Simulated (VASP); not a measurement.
# ZnTe4Ru2 (I-4) in VASP: further runs

ZnTe4Ru2 is run at these levels: PBE; tasks: relaxation of cell and atoms.

Program: VASP 6.6.1. These are calculated values, not measurements. Logs are shortened: lines on timing, memory, paths and dates and some standing lists are left out, and cuts for length are marked.

### 1 The cell of the first run

Symmetry: I-4, No. 82, tetragonal system. Conventional cell: a = 5.961 Å, b = 5.961 Å, c = 11.918 Å, α = 90.00°, β = 90.00°, γ = 90.00°. Within 3.4 Å of Ru (site symmetry -4) lie 4 Te at 2.58 Å. Within 3.4 Å of Ru (site symmetry -4) lie 4 Te at 2.58 Å. Zn (site symmetry -4) has 4 Te at 2.58 Å within 3.4 Å. Te (site symmetry 1) has 2 Ru at 2.58 Å and 1 Zn at 2.58 Å within 3.4 Å.

### 2 Relaxation of cell and atoms, PBE

INCAR reads:

```
SYSTEM = ZnTe4Ru2
ALGO     = Normal         ! electronic algorithm
EDIFF    = 1E-6           ! SCF threshold, eV
EDIFFG   = -0.01          ! ionic threshold
ENCUT    = 600            ! plane-wave cutoff, eV
GGA      = PE             ! functional
IBRION   = 2              ! ionic algorithm
ISIF     = 3              ! what is computed and relaxed
ISMEAR   = 0              ! smearing method
LASPH    = .TRUE.         ! aspherical terms in the spheres
LCHARG   = .FALSE.        ! write CHGCAR
LREAL    = .FALSE.        ! projectors in reciprocal space
LWAVE    = .FALSE.        ! write WAVECAR
NELM     = 60             ! most SCF steps
NSW      = 60             ! ionic steps
PREC     = Accurate       ! precision mode
SIGMA    = 0.1329         ! smearing width, eV
```

KPOINTS reads:

```
k-points
0
G
  4 4 4
  0 0 0
```

POSCAR reads:

```
ZnTe4Ru2
1.0
    0.0000000000      5.9608180000      0.0000000000
    5.9608180000      0.0000000000      0.0000000000
    2.9804090000      2.9804090000     -5.9588700000
Ru Zn Te
2 1 4
Direct
    0.5000000000      0.5000000000      0.0000000000
    0.7500000000      0.2500000000      0.5000000000
    0.0000000000      0.0000000000      0.0000000000
    0.3750000000      0.3750000000      0.7500000000
    0.6250000000      0.1250000000      0.2500000000
    0.8750000000      0.8750000000      0.7500000000
    0.1250000000      0.6250000000      0.2500000000
```

Potentials or basis: VASP PAW PBE potentials, release 64 (Ru_pv, Zn, Te).

Started as:

```bash
cat potpaw_PBE.64/Ru_pv/POTCAR potpaw_PBE.64/Zn/POTCAR potpaw_PBE.64/Te/POTCAR > POTCAR
mpirun -np 1 vasp_std > vasp.out
```

OUTCAR:

```text
SYSTEM = ZnTe4Ru2
   EDIFF = 1E-6
   EDIFFG = -0.01
   ENCUT = 600
   GGA = PE
   IBRION = 2
   ISIF = 3
   ISMEAR = 0
   LASPH = .TRUE.
   LREAL = .FALSE.
   NELM = 60
   NSW = 60
   PREC = Accurate

 ion  position               nearest neighbor table
   1  0.500  0.500  0.000-   4 2.58   5 2.58   6 2.58   7 2.58
   2  0.750  0.250  0.500-   4 2.58   5 2.58   6 2.58   7 2.58
   3  0.000  0.000  0.000-   4 2.58   5 2.58   6 2.58   7 2.58
   4  0.375  0.375  0.750-   1 2.58   2 2.58   3 2.58
   5  0.625  0.125  0.250-   1 2.58   2 2.58   3 2.58
   6  0.875  0.875  0.750-   1 2.58   2 2.58   3 2.58
   7  0.125  0.625  0.250-   1 2.58   2 2.58   3 2.58

  LATTYP: Found a body centered tetragonal cell.
 ALAT       =     5.9608180000
 C/A-ratio  =     1.9993463984

  Lattice vectors:

 A1 = (  -2.9804090000,   2.9804090000,   5.9588700000)
 A2 = (   2.9804090000,  -2.9804090000,   5.9588700000)
 A3 = (   2.9804090000,   2.9804090000,  -5.9588700000)

Analysis of symmetry for initial positions (statically):
=====================================================================
 Subroutine PRICEL returns:
 Original cell was already a primitive cell.

 Routine SETGRP: Setting up the symmetry group for a
 body centered tetragonal supercell.

 Subroutine GETGRP returns: Found  4 space group operations
 (whereof  4 operations were pure point group operations)
 out of a pool of 16 trial point group operations.

The static configuration has the point symmetry S_4 .

Analysis of symmetry for dynamics (positions and initial velocities):
=====================================================================
 Subroutine PRICEL returns:
 Original cell was already a primitive cell.

 Routine SETGRP: Setting up the symmetry group for a
 body centered tetragonal supercell.

 Subroutine GETGRP returns: Found  4 space group operations
 (whereof  4 operations were pure point group operations)
 out of a pool of 16 trial point group operations.

The dynamic configuration has the point symmetry S_4 .

 Subroutine INISYM returns: Found  4 space group operations
 (whereof  4 operations are pure point group operations),
 and found     1 'primitive' translations

----------------------------------------------------------------------------------------

                                     Primitive cell

  volume of cell :     211.7267

  direct lattice vectors                    reciprocal lattice vectors
     0.000000000  5.960818000  0.000000000     0.000000000  0.167762210  0.083908526
     5.960818000  0.000000000  0.000000000     0.167762210  0.000000000  0.083908526
     2.980409000  2.980409000 -5.958870000     0.000000000  0.000000000 -0.167817053

  length of vectors
     5.960818000  5.960818000  7.298890826     0.187576117  0.187576117  0.167817053

  position of ions in fractional coordinates (direct lattice)
     0.500000000  0.500000000  0.000000000
     0.750000000  0.250000000  0.500000000
     0.000000000  0.000000000  0.000000000
     0.375000000  0.375000000  0.750000000
     0.625000000  0.125000000  0.250000000
     0.875000000  0.875000000  0.750000000
     0.125000000  0.625000000  0.250000000

  ion indices of the primitive-cell ions
   primitive index   ion index
                 1           1
                 2           2
                 3           3
                 4           4
                 5           5
                 6           6
                 7           7

----------------------------------------------------------------------------------------

 KPOINTS: k-points

Automatic generation of k-mesh.
 Grid dimensions read from file:
 generate k-points for:    4    4    4

 Generating k-lattice:

  Cartesian coordinates                     Fractional coordinates (reciprocal lattice)
     0.000000000  0.041940552  0.020977132     0.250000000  0.000000000  0.000000000
     0.041940552  0.000000000  0.020977132     0.000000000  0.250000000  0.000000000
     0.000000000  0.000000000 -0.041954263     0.000000000  0.000000000  0.250000000

  Length of vectors
     0.046894029  0.046894029  0.041954263

  Shift w.r.t. Gamma in fractional coordinates (k-lattice)
     0.000000000  0.000000000  0.000000000

 Subroutine IBZKPT returns following result:
 ===========================================

 Found     14 irreducible k-points:

 Following reciprocal coordinates:
            Coordinates               Weight
  0.000000  0.000000  0.000000      1.000000
  0.250000  0.000000  0.000000      8.000000
  0.500000  0.000000  0.000000      4.000000
  0.250000  0.250000  0.000000      8.000000
  0.500000  0.250000  0.000000      8.000000
 -0.250000  0.500000  0.000000      8.000000
 -0.250000  0.250000  0.000000      4.000000
  0.500000  0.500000  0.000000      2.000000
  0.000000  0.000000  0.250000      2.000000
  0.500000  0.000000  0.250000      4.000000
 -0.250000  0.000000  0.250000      8.000000
  0.500000  0.500000  0.250000      2.000000
 -0.250000 -0.250000  0.250000      4.000000
  0.000000  0.000000  0.500000      1.000000
   k-points           NKPTS =     14   k-points in BZ     NKDIM =     14   number of bands    NBANDS=     38
   number of dos      NEDOS =    301   number of ions     NIONS =      7
   total plane-waves  NPLWV = 138240
   dimension x,y,z NGX =    48 NGY =   48 NGZ =   60
   dimension x,y,z NGXF=    96 NGYF=   96 NGZF=  120
   ions per type =               2   1   4
   NGX,Y,Z   is equivalent  to a cutoff of  13.39, 13.39, 13.67 a.u.
   NGXF,Y,Z  is equivalent  to a cutoff of  26.77, 26.77, 27.33 a.u.
 SYSTEM =  ZnTe4Ru2
   PREC   = accura    normal or accurate (medium, high low for compatibility)
   ISTART =      0    job   : 0-new  1-cont  2-samecut
   ICHARG =      2    charge: 1-file 2-atom 10-const
   ISPIN  =      1    spin polarized calculation?
   LNONCOLLINEAR =      F non collinear calculations
   LSORBIT =      F    spin-orbit coupling
   LASPH  =      T    aspherical Exc in radial PAW
   ENCUT  =  600.0 eV  44.10 Ry    6.64 a.u.  11.91 11.91 14.58*2*pi/ulx,y,z
   NELM   =     60;   NELMIN=  2; NELMDL= -5     # of ELM steps
   EDIFF  = 0.1E-05   stopping-criterion for ELM
   LREAL  =      F    real-space projection
   EDIFFG = -.1E-01   stopping-criterion for IOM
   NSW    =     60    number of steps for IOM
   IBRION =      2    ionic relax: 0-MD 1-quasi-New 2-CG
   NFREE  =      1    steps in history (QN), initial steepest desc. (CG)
   ISIF   =      3    stress and relaxation
   ISYM   =      2    0-nonsym 1-usesym 2-fastsym
   POTIM  = 0.5000    time-step for ionic-motion
   TEBEG  =    0.0;   TEEND  =   0.0 temperature during run
   PSTRESS=    0.0 pullay stress
   NELECT =      64.0000    total number of electrons
   NUPDOWN=      -1.0000    fix difference up-down
   EMIN   =  10.00;   EMAX   =-10.00  energy-range for DOS
   EFERMI =   0.00;   METHOD = LEGACY
   ISMEAR =     0;   SIGMA  =   0.13  broadening in eV -4-tet -1-fermi 0-gaus
   EFERMI_NEDOS =   21; number of points for ismear=-14 and -15
   IALGO  =     38    algorithm
   IMIX   =      4    mixing-type and parameters
     AMIX     =   0.40;   BMIX     =  1.00
     AMIX_MAG =   1.60;   BMIX_MAG =  1.00
  volume/ion in A,a.u.               =      30.25       204.11
  Fermi-wavevector in a.u.,A,eV,Ry     =   1.098693  2.076228 16.423944  1.207126
  Thomas-Fermi vector in A             =   2.235075
   LORBIT       =      0    0 simple, 1 ext, 2 COOP (PROOUT), +10 PAW based schemes
   GGA     = PE    functional components
   LHFCALC =     F    Hartree Fock is set to
   AEXX    =    0.0000 exact exchange contribution
   IVDW    =     0    specifies the selected vdW correction
   LEPSILON=     F    determine dielectric tensor
   LRPA    =     F    only Hartree local field effects (RPA)
 conjugate gradient relaxation of ions
 non-spin polarized calculation
 Gauss-broadening in eV      SIGMA  =   0.13
  energy-cutoff  :      600.00
  volume of cell :      211.73
 maximum number of plane-waves:      7104
   NGX = 23   NGY = 23   NGZ = 29

--------------------------------------- Ionic step        1  -------------------------------------------

 number of electron      64.0000011 magnetization

 Free energy of the ion-electron system (eV)
  ---------------------------------------------------
  ext. energy  EPLUGINS =         0.00000000
  ---------------------------------------------------
  free energy    TOTEN  =       -31.02691121 eV

  energy without entropy =      -30.97424589  energy(sigma->0) =      -31.00057855

------------------------ aborting loop because EDIFF is reached ----------------------------------------

  FORCE on cell =-STRESS in cart. coord.  units (eV):
  Direction    XX          YY          ZZ          XY          YZ          ZX
  --------------------------------------------------------------------------------------
  -------------------------------------------------------------------------------------
  Total       -1.1814201     -1.1814201     -1.4348559     -0.0000001      0.0000000      0.0000000
  in kB       -8.9400370     -8.9400370    -10.8578352     -0.0000004      0.0000000      0.0000000
  external PRESSURE =      -9.5793031 kB  Pullay stress =       0.0000000 kB
[... 104 lines left out ...]
  FREE ENERGIE OF THE ION-ELECTRON SYSTEM (eV)
  ---------------------------------------------------
  free  energy   TOTEN  =       -31.1905933851 eV

  energy  without entropy=      -31.1452734606  energy(sigma->0) =      -31.16793342

 E-fermi :   4.8121     XC(G=0):  -9.1665

 val. band max:        4.8060078896   @ k =  -0.2500  -0.2500   0.2500
 cond. band min:       4.8413459352   @ k =   0.2500   0.2500   0.0000
 fundamental gap:      0.0353380456
 Fermi energy:         4.8121369263

 k-point     1 :       0.0000    0.0000    0.0000
  band No.  band energies     occupation
      1     -37.5077      2.00000
      2     -37.5077      2.00000
      3     -37.4964      2.00000
      4     -37.4964      2.00000
      5     -37.4861      2.00000
      6     -37.4736      2.00000
[... 563 lines left out ...]
     37       5.7059      0.00000
     38       7.9406      0.00000

[... ionic steps 4 to 25 ...]

--------------------------------------- Ionic step       26  -------------------------------------------

 number of electron      64.0000009 magnetization

------------------------ aborting loop because EDIFF is reached ----------------------------------------

  FORCE on cell =-STRESS in cart. coord.  units (eV):
  Direction    XX          YY          ZZ          XY          YZ          ZX
  --------------------------------------------------------------------------------------
  -------------------------------------------------------------------------------------
  Total        0.0265570      0.0265570      0.0427400      0.0000006      0.0000000      0.0000000
  in kB        0.2117327      0.2117327      0.3407563      0.0000045      0.0000000      0.0000000
  external PRESSURE =       0.2547405 kB  Pullay stress =       0.0000000 kB
[... 67 lines left out ...]
  energy  without entropy=      -31.2855793803  energy(sigma->0) =      -31.30932243

--------------------------------------- Ionic step       28  -------------------------------------------

 number of electron      64.0000010 magnetization

 Free energy of the ion-electron system (eV)
  ---------------------------------------------------
  ext. energy  EPLUGINS =         0.00000000
  ---------------------------------------------------
  free energy    TOTEN  =       -31.33310135 eV

  energy without entropy =      -31.28573622  energy(sigma->0) =      -31.30941878

 E-fermi :   5.2564     XC(G=0):  -9.4207

 val. band max:        5.2514510072   @ k =  -0.2500  -0.2500   0.2500
 cond. band min:       5.2989667966   @ k =   0.0000   0.0000   0.2500
 fundamental gap:      0.0475157893
 Fermi energy:         5.2563922103

 k-point     1 :       0.0000    0.0000    0.0000
  band No.  band energies     occupation
      1     -37.0412      2.00000
      2     -37.0412      2.00000
      3     -37.0363      2.00000
      4     -37.0363      2.00000
      5     -37.0129      2.00000
      6     -36.9249      2.00000
[... 597 lines left out ...]
  FREE ENERGIE OF THE ION-ELECTRON SYSTEM (eV)
  ---------------------------------------------------
  free  energy   TOTEN  =       -31.3331013532 eV

  energy  without entropy=      -31.2857362163  energy(sigma->0) =      -31.30941878

 reached required accuracy - stopping structural energy minimisation
```

Run time: 25 min. Hardware: 1 thread of AMD EPYC 9R45 (Zen 5), shared host; peak memory 0.46 GiB.

What came out:

- Free energy: -31.3331 eV
- Relaxed volume: 28.74 Å³/atom
- Relaxed cell: a = 5.955 Å, b = 5.955 Å, c = 7.066 Å, α = 65.08°, β = 65.08°, γ = 90.00°
- Space group after relaxing (to 0.1 Å): I-4 (No. 82)
- Energy gained by relaxing: 43.7 meV/atom
- Ionic steps: 28
- Pressure after relaxing: 0.0 GPa
- Largest force after relaxing: 0.003 eV/Å
- Band gap on the k mesh: zero (bands 32 and 33 overlap by 0.77 eV)

Forces in eV/Å, atoms in the order of the input:
```
Ru   0.000  0.000  0.000
Ru   0.000  0.000  0.000
Zn   0.000  0.000  0.000
Te   0.000  0.003 -0.001
Te   0.003  0.000  0.001
Te   0.000 -0.003 -0.001
Te  -0.003  0.000  0.001
```

Step by step:
```csv
step,energy change (eV),largest force (eV/Å),pressure (GPa),volume (Å³)
1,0.0000,1.0129,-0.96,211.73
2,-0.1507,0.5735,0.95,206.23
3,-0.1637,0.4880,1.84,204.06
4,-0.2501,0.1972,0.14,209.75
5,-0.2547,0.1298,-0.30,211.50
6,-0.2547,0.1247,-0.36,211.65
7,-0.2621,0.1549,-0.14,210.44
8,-0.2700,0.2809,0.54,207.19
9,-0.2734,0.2682,0.45,207.11
10,-0.2817,0.2314,0.21,206.86
11,-0.2885,0.1791,-0.28,206.34
12,-0.2920,0.1665,-0.24,205.64
13,-0.2997,0.1309,-0.02,203.57
14,-0.3020,0.0897,0.44,199.44
15,-0.3033,0.0975,0.28,200.96
16,-0.3045,0.0463,-0.19,201.57
17,-0.3047,0.0446,-0.06,201.39
18,-0.3052,0.0273,-0.03,201.16
19,-0.3054,0.0158,0.04,200.77
20,-0.3057,0.0160,0.00,200.91
21,-0.3057,0.0276,-0.06,201.06
22,-0.3059,0.0207,0.00,200.94
23,-0.3060,0.0181,0.03,200.87
24,-0.3060,0.0178,0.09,200.74
25,-0.3060,0.0170,0.05,200.82
26,-0.3061,0.0159,0.03,200.96
27,-0.3062,0.0146,-0.02,201.23
28,-0.3062,0.0032,0.03,201.18
```

Final structure:
```yaml
crystal:
  lattice:
    - [0.00000, 5.95465, 0.00000]
    - [5.95465, 0.00000, 0.00000]
    - [2.97733, 2.97733, -5.67384]
  atoms:
    - { symbol: Ru, position: [0.50000, 0.50000, 0.00000] }
    - { symbol: Ru, position: [0.75000, 0.25000, 0.50000] }
    - { symbol: Zn, position: [0.00000, 0.00000, 0.00000] }
    - { symbol: Te, position: [0.38904, 0.41049, 0.72567] }
    - { symbol: Te, position: [0.58951, 0.11471, 0.27433] }
    - { symbol: Te, position: [0.88529, 0.86384, 0.72567] }
    - { symbol: Te, position: [0.13616, 0.61096, 0.27433] }
```

Caveat: spin-orbit coupling is left out, which moves the levels of the heavy elements.

### 3 Relaxation of cell and atoms, PBE

INCAR reads:

```
PREC = Accurate
ENCUT = 600
EDIFF = 1E-6
ISMEAR = 0
SIGMA = 0.05
LREAL = False
LASPH = True
NELM = 80
ALGO = Normal
ISIF = 3
LWAVE = False
LCHARG = False
GGA = PE
IBRION = 2
NSW = 60
EDIFFG = -0.01
```

KPOINTS reads:

```
Automatic mesh
0
Gamma
  4 4 4
```

POSCAR is that of step 2.

Potentials or basis: VASP PAW PBE potentials, release 64 (Ru_pv, Zn, Te).

Started as:

```bash
cat potpaw_PBE.64/Ru_pv/POTCAR potpaw_PBE.64/Zn/POTCAR potpaw_PBE.64/Te/POTCAR > POTCAR
mpirun -np 1 vasp_std > vasp.out
```

Run time: 27 min. Hardware: 1 thread of AMD EPYC 9R45 (Zen 5), shared host; peak memory 0.46 GiB.

Results (log left out):

```
Free energy                           : -31.3145 eV
Relaxed volume                        : 28.68 Å³/atom
Relaxed cell                          : a = 5.958 Å, b = 5.958 Å, c = 7.051 Å, α = 65.01°, β = 65.01°, γ = 90.00°
Space group after relaxing (to 0.1 Å) : I-4 (No. 82)
Energy gained by relaxing             : 44.2 meV/atom
Ionic steps                           : 28
Pressure after relaxing               : 0.0 GPa
Largest force after relaxing          : 0.008 eV/Å
Band gap on the k mesh                : zero (bands 32 and 33 overlap by 0.76 eV)
```

Forces on the atoms (eV/Å):
```
Ru   0.000  0.000  0.000
Ru   0.000  0.000  0.000
Zn   0.000  0.000  0.000
Te  -0.008  0.001  0.003
Te   0.001  0.008 -0.003
Te   0.008 -0.001  0.003
Te  -0.001 -0.008 -0.003
```

The path:
| step | energy change (eV) | largest force (eV/Å) | pressure (GPa) | volume (Å³) |
| --- | --- | --- | --- | --- |
| 1 | 0.0000 | 1.0200 | -0.99 | 211.73 |
| 2 | -0.1530 | 0.5759 | 0.97 | 206.05 |
| 3 | -0.1648 | 0.4965 | 1.87 | 203.93 |
| 4 | -0.2535 | 0.2061 | 0.19 | 209.47 |
| 5 | -0.2591 | 0.1332 | -0.30 | 211.39 |
| 6 | -0.2668 | 0.1520 | -0.16 | 210.33 |
| 7 | -0.2791 | 0.2150 | 0.27 | 207.82 |
| 8 | -0.2758 | 0.3714 | 1.19 | 202.80 |
| 9 | -0.2821 | 0.2798 | 0.66 | 205.65 |
| 10 | -0.2854 | 0.2616 | 0.55 | 205.62 |
| 11 | -0.2928 | 0.2088 | 0.27 | 205.52 |
| 12 | -0.2980 | 0.1273 | -0.31 | 205.31 |
| 13 | -0.2980 | 0.1326 | -0.24 | 205.33 |
| 14 | -0.2996 | 0.1242 | -0.22 | 204.91 |
| 15 | -0.3035 | 0.1001 | -0.08 | 203.65 |
| 16 | -0.3064 | 0.0700 | 0.19 | 201.14 |
| 17 | -0.3073 | 0.0312 | -0.08 | 201.43 |
| 18 | -0.3073 | 0.0313 | -0.08 | 201.41 |
| 19 | -0.3078 | 0.0163 | -0.03 | 201.14 |
| 20 | -0.3083 | 0.0183 | 0.07 | 200.56 |
| 21 | -0.3087 | 0.0233 | -0.02 | 200.77 |
| 22 | -0.3087 | 0.0326 | -0.09 | 200.92 |
| 23 | -0.3090 | 0.0208 | -0.02 | 200.75 |
| 24 | -0.3090 | 0.0185 | -0.01 | 200.71 |
| 25 | -0.3090 | 0.0149 | 0.02 | 200.63 |
| 26 | -0.3090 | 0.0158 | 0.00 | 200.66 |
| 27 | -0.3090 | 0.0120 | 0.01 | 200.68 |
| 28 | -0.3091 | 0.0084 | 0.03 | 200.74 |

Final structure:
```
Ru Zn Te
1.0
     0.00000    5.95840    0.00000
     5.95840    0.00000    0.00000
     2.97920    2.97920   -5.65423
Ru Zn Te
2 1 4
Direct
  0.50000 0.50000 0.00000
  0.75000 0.25000 0.50000
  0.00000 0.00000 0.00000
  0.38895 0.41106 0.72533
  0.58894 0.11428 0.27467
  0.88572 0.86361 0.72533
  0.13639 0.61105 0.27467
```

Levels at points of the mesh, in eV from the Fermi level:
```csv
k point,band 30,band 31,band 32,band 33,band 34,band 35
"(0.00, 0.00, 0.00)",-0.96,-0.69,-0.69,-0.52,-0.07,2.31
"(0.50, 0.00, 0.00)",-0.79,-0.60,-0.28,0.30,0.42,0.68
"(0.50, 0.50, 0.00)",-0.69,-0.21,0.24,0.37,1.20,1.29
"(0.00, 0.00, 0.50)",-1.17,-0.98,0.23,0.23,0.73,0.83
```

Caveat: spin-orbit coupling is left out, which moves the levels of the heavy elements.

The gap in the log of VASP goes by the Fermi energy; the results here count the filled bands.